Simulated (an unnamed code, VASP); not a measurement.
MoW3 in VASP and in the unnamed code

INCAR

```
SYSTEM = MoW3
ALGO     = Normal         ! electronic algorithm
EDIFF    = 1E-6           ! SCF threshold, eV
EDIFFG   = -0.04          ! ionic threshold
ENCUT    = 600            ! plane-wave cutoff, eV
GGA      = PE             ! functional
IBRION   = 2              ! ionic algorithm
ISIF     = 3              ! what is computed and relaxed
ISMEAR   = 0              ! smearing method
LASPH    = .TRUE.         ! aspherical terms in the spheres
LCHARG   = .FALSE.        ! write CHGCAR
LREAL    = .FALSE.        ! projectors in reciprocal space
LWAVE    = .FALSE.        ! write WAVECAR
NELM     = 60             ! most SCF steps
NSW      = 90             ! ionic steps
PREC     = Accurate       ! precision mode
SIGMA    = 0.1            ! smearing width, eV
```

File KPOINTS:

```
k-points
0
G
  4 4 4
  0 0 0
```

The input POSCAR:

```
MoW3
1.0
    0.0000000000      3.4267157100      3.4267157100
    3.4267157100      0.0000000000      3.4267157100
    3.4267157100      3.4267157100      0.0000000000
Mo W
1 3
Direct
    0.0000000000      0.0000000000      0.0000000000
    0.7500000000      0.7500000000      0.7500000000
    0.5000000000      0.5000000000      0.5000000000
    0.2500000000      0.2500000000      0.2500000000
```

Input for the unnamed code:

```yaml
crystal:
  lattice:
    - [0.0, 3.42671571, 3.42671571]
    - [3.42671571, 0.0, 3.42671571]
    - [3.42671571, 3.42671571, 0.0]
  atoms:
    - { symbol: Mo, position: [0.0, 0.0, 0.0] }
    - { symbol: W, position: [0.75, 0.75, 0.75] }
    - { symbol: W, position: [0.5, 0.5, 0.5] }
    - { symbol: W, position: [0.25, 0.25, 0.25] }
basis:
  ecutwfc: 420
kpoints:
  mp_grid: { grid: [4, 4, 4] }
hamiltonian:
  xc: pbe
scf:
  occupations: { method: gaussian, width: 0.1 }
  lower_state_search: "off"
output:
  forces: true
  stress: true
  eigenvalues: true
relax:
  adjacent_minimum: "off"
  f_tol: 0.04
  max_steps: 70
  cell: { stress_tol: 0.4 }
```

Change from the starting cell: species swapped into the Rb3Bi type (Fm-3m, No. 225).

Alike in both runs: task relaxation of cell and atoms; functional PBE; k mesh 4 × 4 × 4; occupations gaussian, width 0.1 eV; no spin polarisation.

|  | VASP | unnamed code |
| --- | --- | --- |
| version | VASP 6.6.1 | unnamed code |
| potentials or method | VASP PAW PBE potentials, release 64 (Mo_sv, W_sv), cutoff 600 eV | scalar-relativistic, plane waves, PAW |
| valence electrons in the cell | 56 | 56 |

|  | VASP | unnamed code | unnamed code less VASP |
| --- | --- | --- | --- |
| gap on the k mesh at the Fermi level, each at its own relaxed structure (eV) | 0.20 | 0.21 | +0.008 |
| relaxed volume (Å³/atom) | 16.08 | 16.04 | -0.047 |
| relaxed length of the cell vector where the two differ most in proportion (Å) | 4.498 | 4.493 | -0.0043 |

Neither program's run includes spin-orbit coupling. Noted on VASP's run: the volume moved by over 15 %.

Time and hardware:

|  | VASP | unnamed code |
| --- | --- | --- |
| wall time | not given | 9.8 s |
| run on | 1 core | 1 thread |
| processor | Intel Xeon 8259CL | Arm Neoverse V1 |
| launch command | `mpirun -np 1 vasp_std > vasp.out` | `dft run input.yaml --threads 1 --pin off --max-ram 2560MiB --backend cpu --events-out ev --progress --plain --runs-dir out` |

Each run was timed once on a shared host, so it is rough. The unnamed code's time covers its whole relaxation, of 6 steps. The unnamed code was a development build.
